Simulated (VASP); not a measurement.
# Be (P2/m) in VASP: relaxation of cell and atoms with PBE

Aim: the relaxation of cell and atoms of Be with PBE.

All numbers are computed with VASP 6.6.1; they aren't measurements. Logs are shortened: lines on timing, memory, paths and dates and some standing lists are left out, and cuts for length are marked.

**1. The cell of the first run**

Symmetry: P2/m, No. 10, monoclinic system. The conventional cell has a = 3.143 Å, b = 3.017 Å, c = 5.299 Å, α = 90.00°, β = 101.50°, γ = 90.00°. Be (site symmetry 2/m) has 12 Be at 2.18 to 2.31 Å within 2.9 Å. Be (site symmetry m) has 11 Be at 1.90 to 2.49 Å within 2.5 Å. Be (site symmetry m) has 11 Be at 2.03 to 2.49 Å within 2.7 Å. Be (site symmetry 2/m) has 12 Be at 2.17 to 2.47 Å within 2.9 Å.

**2. Relaxation of cell and atoms, PBE**

The input, INCAR:

```
SYSTEM = Be
ALGO = Normal
EDIFF = 1E-7
EDIFFG = -0.04
ENCUT = 600
GGA = PE
GGA_COMPAT = .False.
IBRION = 2
ISIF = 3
ISMEAR = 0
LASPH = .True.
LCHARG = .False.
LREAL = .False.
LWAVE = .False.
NELM = 120
NELMIN = 4
NSW = 90
PREC = Accurate
SIGMA = 0.1
```

The input, KPOINTS:

```
k-points
0
Gamma
  6 6 4
  0 0 0
```

The input, POSCAR:

```
Be
1.0
    3.1431664300      0.0000000000      0.0000000000
    0.0000000000      3.0168556700      0.0000000000
   -1.0567748100      0.0000000000      5.1928490200
Be
6
Direct
    0.0000000000      0.0000000000      0.0000000000
    0.0378380000      0.5000000000      0.3269200000
    0.6025630200      0.0000000000      0.3216199900
    0.9621620000      0.5000000000      0.6730800000
    0.3974369800      0.0000000000      0.6783800100
    0.5000000000      0.5000000000      0.0000000000
```

Potentials or basis: VASP PAW PBE potentials, release 64 (Be).

Run with:

```bash
$ cat potpaw_PBE.64/Be/POTCAR > POTCAR
$ mpirun -np 1 vasp_std > vasp.out
```

OUTCAR:

```text
SYSTEM = Be
   EDIFF = 1E-7
   EDIFFG = -0.04
   ENCUT = 600
   GGA = PE
   IBRION = 2
   ISIF = 3
   ISMEAR = 0
   LASPH = .True.
   LREAL = .False.
   NELM = 120
   NELMIN = 4
   NSW = 90
   PREC = Accurate

 ion  position               nearest neighbor table
   1  0.000  0.000  0.000-   6 2.18   6 2.18   6 2.18   6 2.18   3 2.28   5 2.28   4 2.28   2 2.28
                             2 2.28   4 2.28   5 2.31   3 2.31
   2  0.038  0.500  0.327-   4 1.90   3 2.03   3 2.03   6 2.17   1 2.28   1 2.28   3 2.33   3 2.33

   3  0.603  0.000  0.322-   2 2.03   2 2.03   5 2.12   6 2.25   6 2.25   1 2.28   1 2.31   2 2.33
                             2 2.33
   4  0.962  0.500  0.673-   2 1.90   5 2.03   5 2.03   6 2.17   1 2.28   1 2.28   5 2.33   5 2.33

   5  0.397  0.000  0.678-   4 2.03   4 2.03   3 2.12   6 2.25   6 2.25   1 2.28   1 2.31   4 2.33
                             4 2.33
   6  0.500  0.500  0.000-   2 2.17   4 2.17   1 2.18   1 2.18   1 2.18   1 2.18   5 2.25   5 2.25
                             3 2.25   3 2.25

  LATTYP: Found a simple monoclinic cell.
 ALAT       =     3.1431664300
 B/A-ratio  =     0.9598141674
 C/A-ratio  =     1.6859711944
 COS(beta)  =    -0.1994182611

  Lattice vectors:

 A1 = (   3.1431664300,   0.0000000000,   0.0000000000)
 A2 = (   0.0000000000,   3.0168556700,   0.0000000000)
 A3 = (  -1.0567748100,   0.0000000000,   5.1928490200)

Analysis of symmetry for initial positions (statically):
=====================================================================
 Subroutine PRICEL returns:
 Original cell was already a primitive cell.

 Routine SETGRP: Setting up the symmetry group for a
 simple monoclinic supercell.

 Subroutine GETGRP returns: Found  4 space group operations
 (whereof  4 operations were pure point group operations)
 out of a pool of  4 trial point group operations.

The static configuration has the point symmetry C_2h.

Analysis of symmetry for dynamics (positions and initial velocities):
=====================================================================
 Subroutine PRICEL returns:
 Original cell was already a primitive cell.

 Routine SETGRP: Setting up the symmetry group for a
 simple monoclinic supercell.

 Subroutine GETGRP returns: Found  4 space group operations
 (whereof  4 operations were pure point group operations)
 out of a pool of  4 trial point group operations.

The dynamic configuration has the point symmetry C_2h.

 Subroutine INISYM returns: Found  4 space group operations
 (whereof  4 operations are pure point group operations),
 and found     1 'primitive' translations

----------------------------------------------------------------------------------------

                                     Primitive cell

  volume of cell :      49.2411

  direct lattice vectors                    reciprocal lattice vectors
     3.143166430  0.000000000  0.000000000     0.318150509  0.000000000  0.064745469
     0.000000000  3.016855670  0.000000000     0.000000000  0.331470945  0.000000000
    -1.056774810  0.000000000  5.192849020     0.000000000  0.000000000  0.192572516

  length of vectors
     3.143166430  3.016855670  5.299288060     0.324671714  0.331470945  0.192572516

  position of ions in fractional coordinates (direct lattice)
     0.000000000  0.000000000  0.000000000
     0.037838000  0.500000000  0.326920000
     0.602563020  0.000000000  0.321619990
     0.962162000  0.500000000  0.673080000
     0.397436980  0.000000000  0.678380010
     0.500000000  0.500000000  0.000000000

  ion indices of the primitive-cell ions
   primitive index   ion index
                 1           1
                 2           2
                 3           3
                 4           4
                 5           5
                 6           6

----------------------------------------------------------------------------------------

 KPOINTS: k-points

Automatic generation of k-mesh.
 Grid dimensions read from file:
 generate k-points for:    6    6    4

 Generating k-lattice:

  Cartesian coordinates                     Fractional coordinates (reciprocal lattice)
     0.053025085  0.000000000  0.010790911     0.166666667  0.000000000 -0.000000000
     0.000000000  0.055245158  0.000000000     0.000000000  0.166666667  0.000000000
     0.000000000  0.000000000  0.048143129     0.000000000  0.000000000  0.250000000

  Length of vectors
     0.054111952  0.055245158  0.048143129

  Shift w.r.t. Gamma in fractional coordinates (k-lattice)
     0.000000000  0.000000000  0.000000000

 Subroutine IBZKPT returns following result:
 ===========================================

 Found     56 irreducible k-points:

 Following reciprocal coordinates:
            Coordinates               Weight
  0.000000  0.000000  0.000000      1.000000
  0.166667  0.000000  0.000000      2.000000
  0.333333  0.000000  0.000000      2.000000
  0.500000  0.000000  0.000000      1.000000
  0.000000  0.166667  0.000000      2.000000
  0.166667  0.166667  0.000000      4.000000
[... 16 lines left out ...]
  0.000000  0.166667  0.250000      4.000000
  0.166667  0.166667  0.250000      4.000000
 [... further k-points ...]
   k-points           NKPTS =     56   k-points in BZ     NKDIM =     56   number of bands    NBANDS=     10
   number of dos      NEDOS =    301   number of ions     NIONS =      6
   total plane-waves  NPLWV =  28224
   dimension x,y,z NGX =    28 NGY =   24 NGZ =   42
   dimension x,y,z NGXF=    56 NGYF=   48 NGZF=   84
   ions per type =               6
   NGX,Y,Z   is equivalent  to a cutoff of  14.81, 13.23, 13.18 a.u.
   NGXF,Y,Z  is equivalent  to a cutoff of  29.62, 26.45, 26.35 a.u.
 SYSTEM =  Be
   PREC   = accura    normal or accurate (medium, high low for compatibility)
   ISTART =      0    job   : 0-new  1-cont  2-samecut
   ICHARG =      2    charge: 1-file 2-atom 10-const
   ISPIN  =      1    spin polarized calculation?
   LNONCOLLINEAR =      F non collinear calculations
   LSORBIT =      F    spin-orbit coupling
   LASPH  =      T    aspherical Exc in radial PAW
   ENCUT  =  600.0 eV  44.10 Ry    6.64 a.u.   6.28  6.03 10.58*2*pi/ulx,y,z
   NELM   =    120;   NELMIN=  4; NELMDL= -5     # of ELM steps
   EDIFF  = 0.1E-06   stopping-criterion for ELM
   LREAL  =      F    real-space projection
   EDIFFG = -.4E-01   stopping-criterion for IOM
   NSW    =     90    number of steps for IOM
   IBRION =      2    ionic relax: 0-MD 1-quasi-New 2-CG
   NFREE  =      1    steps in history (QN), initial steepest desc. (CG)
   ISIF   =      3    stress and relaxation
   ISYM   =      2    0-nonsym 1-usesym 2-fastsym
   POTIM  = 0.5000    time-step for ionic-motion
   TEBEG  =    0.0;   TEEND  =   0.0 temperature during run
   PSTRESS=    0.0 pullay stress
   NELECT =      12.0000    total number of electrons
   NUPDOWN=      -1.0000    fix difference up-down
   EMIN   =  10.00;   EMAX   =-10.00  energy-range for DOS
   EFERMI =   0.00;   METHOD = LEGACY
   ISMEAR =     0;   SIGMA  =   0.10  broadening in eV -4-tet -1-fermi 0-gaus
   EFERMI_NEDOS =   21; number of points for ismear=-14 and -15
   IALGO  =     38    algorithm
   IMIX   =      4    mixing-type and parameters
     AMIX     =   0.40;   BMIX     =  1.00
     AMIX_MAG =   1.60;   BMIX_MAG =  1.00
  volume/ion in A,a.u.               =       8.21        55.38
  Fermi-wavevector in a.u.,A,eV,Ry     =   1.022569  1.932376 14.226902  1.045648
  Thomas-Fermi vector in A             =   2.156256
   LORBIT       =      0    0 simple, 1 ext, 2 COOP (PROOUT), +10 PAW based schemes
   GGA     = PE    functional components
   LHFCALC =     F    Hartree Fock is set to
   AEXX    =    0.0000 exact exchange contribution
   IVDW    =     0    specifies the selected vdW correction
   LEPSILON=     F    determine dielectric tensor
   LRPA    =     F    only Hartree local field effects (RPA)
 conjugate gradient relaxation of ions
 non-spin polarized calculation
 Gauss-broadening in eV      SIGMA  =   0.10
  energy-cutoff  :      600.00
  volume of cell :       49.24
 maximum number of plane-waves:      1660
 NGX is ok and might be reduce to    28

--------------------------------------- Ionic step        1  -------------------------------------------

 number of electron      12.0000000 magnetization

 Free energy of the ion-electron system (eV)
  ---------------------------------------------------
  ext. energy  EPLUGINS =         0.00000000
  ---------------------------------------------------
  free energy    TOTEN  =       -20.65022084 eV

  energy without entropy =      -20.64776569  energy(sigma->0) =      -20.64899326

------------------------ aborting loop because EDIFF is reached ----------------------------------------

  FORCE on cell =-STRESS in cart. coord.  units (eV):
  Direction    XX          YY          ZZ          XY          YZ          ZX
  --------------------------------------------------------------------------------------
  -------------------------------------------------------------------------------------
  Total        2.5212954      2.1612367     -0.5166352      0.0000000      0.0000000     -1.4093590
  in kB       82.0364214     70.3210455    -16.8099707      0.0000000      0.0000000    -45.8568908
  external PRESSURE =      45.1824987 kB  Pullay stress =       0.0000000 kB
[... 101 lines left out ...]
  FREE ENERGIE OF THE ION-ELECTRON SYSTEM (eV)
  ---------------------------------------------------
  free  energy   TOTEN  =       -21.4385093669 eV

  energy  without entropy=      -21.4345008932  energy(sigma->0) =      -21.43650513

[... ionic steps 4 to 8 ...]

--------------------------------------- Ionic step        9  -------------------------------------------

 number of electron      12.0000000 magnetization

------------------------ aborting loop because EDIFF is reached ----------------------------------------

  FORCE on cell =-STRESS in cart. coord.  units (eV):
  Direction    XX          YY          ZZ          XY          YZ          ZX
  --------------------------------------------------------------------------------------
  -------------------------------------------------------------------------------------
  Total       -0.1028173     -0.2419665     -0.3426651      0.0000000      0.0000000     -0.0373899
  in kB       -3.4567962     -8.1350957    -11.5206587      0.0000000      0.0000000     -1.2570750
  external PRESSURE =      -7.7041835 kB  Pullay stress =       0.0000000 kB
[... 65 lines left out ...]
  energy  without entropy=      -22.1371744895  energy(sigma->0) =      -22.13849623

--------------------------------------- Ionic step       11  -------------------------------------------

 number of electron      12.0000000 magnetization

 Free energy of the ion-electron system (eV)
  ---------------------------------------------------
  ext. energy  EPLUGINS =         0.00000000
  ---------------------------------------------------
  free energy    TOTEN  =       -22.14204511 eV

  energy without entropy =      -22.13938568  energy(sigma->0) =      -22.14071539

 E-fermi :   7.5810     XC(G=0): -10.6208

 val. band max:        7.5599455829   @ k =   0.5000   0.5000   0.0000
 cond. band min:       7.6771397062   @ k =   0.3333   0.0000   0.2500
 fundamental gap:      0.1171941233
 Fermi energy:         7.5809601549

 k-point     1 :       0.0000    0.0000    0.0000
  band No.  band energies     occupation
      1      -4.3212      2.00000
      2       0.6247      2.00000
      3       0.6257      2.00000
      4       4.9491      2.00000
      5       6.4151      2.00000
      6       6.4264      2.00000
      7      10.7881      0.00000
      8      10.7914      0.00000
      9      11.3430      0.00000
     10      11.3567      0.00000
[... 287 lines left out ...]
 k-point    24 :       0.1667    0.1667    0.2500
  band No.  band energies     occupation
      1      -3.1615      2.00000
      2      -1.5132      2.00000
      3       3.6099      2.00000
      4       4.1256      2.00000
      5       4.7200      2.00000
      6       5.3512      2.00000
      7       8.3984      0.00000
      8      11.0324      0.00000
      9      11.1320      0.00000
     10      12.6182      0.00000

 [... further k-points ...]

------------------------ aborting loop because EDIFF is reached ----------------------------------------

  FORCE on cell =-STRESS in cart. coord.  units (eV):
  Direction    XX          YY          ZZ          XY          YZ          ZX
  --------------------------------------------------------------------------------------
  -------------------------------------------------------------------------------------
  Total        0.0896949      0.0851079     -0.0388089      0.0000000      0.0000000     -0.0040083
  in kB        3.0393354      2.8839031     -1.3150512      0.0000000      0.0000000     -0.1358230
  external PRESSURE =       1.5360624 kB  Pullay stress =       0.0000000 kB
[... 21 lines left out ...]
  FREE ENERGIE OF THE ION-ELECTRON SYSTEM (eV)
  ---------------------------------------------------
  free  energy   TOTEN  =       -22.1420451088 eV

  energy  without entropy=      -22.1393856767  energy(sigma->0) =      -22.14071539

 reached required accuracy - stopping structural energy minimisation
```

Run time: 3.7 min. Hardware: 1 thread of Intel Xeon (Emerald Rapids), shared host; peak memory 0.18 GiB.

Results:

* Free energy: -22.1420 eV
* Relaxed volume: 7.88 Å³/atom
* Relaxed cell: a = 3.171 Å, b = 3.149 Å, c = 4.993 Å, α = 90.00°, β = 108.51°, γ = 90.00°
* Space group after relaxing (to 0.1 Å): Fm-3m (No. 225)
* Energy gained by relaxing: 248.6 meV/atom
* Ionic steps: 11
* Pressure after relaxing: 0.2 GPa
* Largest force after relaxing: 0.016 eV/Å
* Band gap on the k mesh: zero (bands 6 and 7 overlap by 1.22 eV)

Forces in eV/Å, atoms in the order of the input:
```
Be   0.000  0.000  0.000
Be  -0.004  0.000  0.016
Be  -0.007  0.000  0.007
Be   0.004  0.000 -0.016
Be   0.007  0.000 -0.007
Be   0.000  0.000  0.000
```

Step by step:
| step | energy change (eV) | largest force (eV/Å) | pressure (GPa) | volume (Å³) |
| --- | --- | --- | --- | --- |
| 1 | 0.0000 | 3.0864 | 4.52 | 49.24 |
| 2 | -0.6630 | 1.2207 | -2.36 | 50.89 |
| 3 | -0.7883 | 0.9483 | -5.59 | 52.23 |
| 4 | -1.0339 | 0.8707 | -2.36 | 50.10 |
| 5 | -1.1825 | 1.0300 | 3.00 | 47.29 |
| 6 | -1.3991 | 0.5632 | 1.07 | 47.15 |
| 7 | -1.4360 | 0.4405 | 0.95 | 47.05 |
| 8 | -1.4842 | 0.1908 | -0.30 | 47.48 |
| 9 | -1.4895 | 0.0815 | -0.77 | 47.65 |
| 10 | -1.4896 | 0.0733 | -0.82 | 47.67 |
| 11 | -1.4918 | 0.0162 | 0.15 | 47.28 |

Final structure:
```xyz
6
Lattice="3.1664 0.0000 -0.1694 0.0000 3.1495 0.0000 -1.3295 0.0000 4.8124" Properties=species:S:1:pos:R:3 pbc="T T T"
Be    0.0000    0.0000    0.0000
Be    0.0851    1.5747    1.5743
Be    1.6686    0.0000    1.4906
Be    1.7518    1.5747    3.0687
Be    0.1683    0.0000    3.1525
Be    1.5832    1.5747   -0.0847
```

Levels at points of the mesh, in eV from the Fermi level:
| k point | band 2 | band 3 | band 4 | band 5 | band 6 | band 7 | band 8 | band 9 | band 10 |
| --- | --- | --- | --- | --- | --- | --- | --- | --- | --- |
| (0.00, 0.00, 0.00) | -6.96 | -6.96 | -2.63 | -1.17 | -1.15 | 3.21 | 3.21 | 3.76 | 3.78 |
| (0.50, 0.00, 0.00) | -8.83 | -6.36 | -6.36 | -1.47 | -1.46 | 1.37 | 1.37 | 4.57 | 4.57 |
| (0.00, 0.50, 0.00) | -9.10 | -4.17 | -4.16 | -4.16 | -4.16 | 2.47 | 2.47 | 2.48 | 2.48 |
| (0.50, 0.50, 0.00) | -6.15 | -6.14 | -6.14 | -5.32 | -5.32 | -0.02 | -0.02 | 2.95 | 2.95 |
| (0.00, 0.00, 0.50) | -10.66 | -2.78 | -2.68 | -1.02 | -1.01 | 3.28 | 3.29 | 3.61 | 3.70 |
| (0.50, 0.00, 0.50) | -8.83 | -6.36 | -6.36 | -1.47 | -1.46 | 1.37 | 1.37 | 4.56 | 4.56 |
| (0.00, 0.50, 0.50) | -7.87 | -7.87 | -7.87 | 0.87 | 0.87 | 0.97 | 0.97 | 3.06 | 3.06 |
| (0.50, 0.50, 0.50) | -6.14 | -6.14 | -6.14 | -5.32 | -5.32 | -0.02 | -0.02 | 2.96 | 2.96 |

The gap in the log of VASP goes by the Fermi energy; the results here count the filled bands.